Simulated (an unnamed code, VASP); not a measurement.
## Mg8O9 in VASP and in the unnamed code

```
CELL_PARAMETERS angstrom
0.00000 3.89900 3.89900
3.89900 0.00000 3.89900
3.89900 3.89900 0.00000
ATOMIC_POSITIONS crystal
Mg 0.99527 0.01963 0.99032
Mg 0.03194 0.99013 0.49598
Mg 0.03183 0.52534 0.96081
Mg 0.00230 0.51256 0.48338
Mg 0.51207 0.00286 0.97360
Mg 0.48243 0.99004 0.49605
Mg 0.48232 0.52548 0.96071
Mg 0.51916 0.49569 0.46648
O 0.25716 0.25778 0.22838
O 0.25722 0.25770 0.72843
O 0.25720 0.75765 0.22846
O 0.25708 0.75778 0.72834
O 0.75718 0.13654 0.34958
O 0.75714 0.25780 0.72841
O 0.75717 0.75763 0.22857
O 0.75722 0.75767 0.72853
O 0.75708 0.37885 0.10719
```

Alike in both runs: functional LDA; k mesh 2 × 2 × 2; occupations fermi-dirac, width 0.05 eV; collinear spin.

The unnamed code relaxed the structure, and its values are those at the end. VASP's run is a single point on that final structure, the one shown.

```csv
,VASP,unnamed code
version,VASP 6.6.1,unnamed code
potentials or method,"VASP PAW LDA potentials, release 64 (Mg_sv, O), cutoff 520 eV","scalar-relativistic, plane waves, PAW"
valence electrons in the cell,134,134
```

VASP gave:

```
gap on the k mesh at the Fermi level (eV) : 5.79
rms of the force components (eV/Å)        : 0.098
net moment per atom (μB)                  : 0.00
```

Which values does the unnamed code return?

gap on the k mesh at the Fermi level (eV): 5.76; rms of the force components (eV/Å): 0.006; net moment per atom (μB): 0.00.

LDA's correlation is that of Perdew and Zunger in VASP and of Perdew and Wang (1992) in the unnamed code. The unnamed code's warnings: seeded moment not kept.

The k mesh is coarse, so the values compare programs but aren't converged. Noted on VASP's run: the cutoff is short for stress, so the pressure is rough.

Cost of the runs:

- unnamed code: 170 s of wall time on 1 thread of an Arm Neoverse V1, started by `dft run input.yaml --threads 1 --pin off --max-ram 3072MiB --backend cpu --events-out ev --progress --plain --runs-dir out`.

Each time is that of a single run on a shared host, so it is rough. The unnamed code's time covers its whole relaxation, of 14 steps. The unnamed code was a development build.
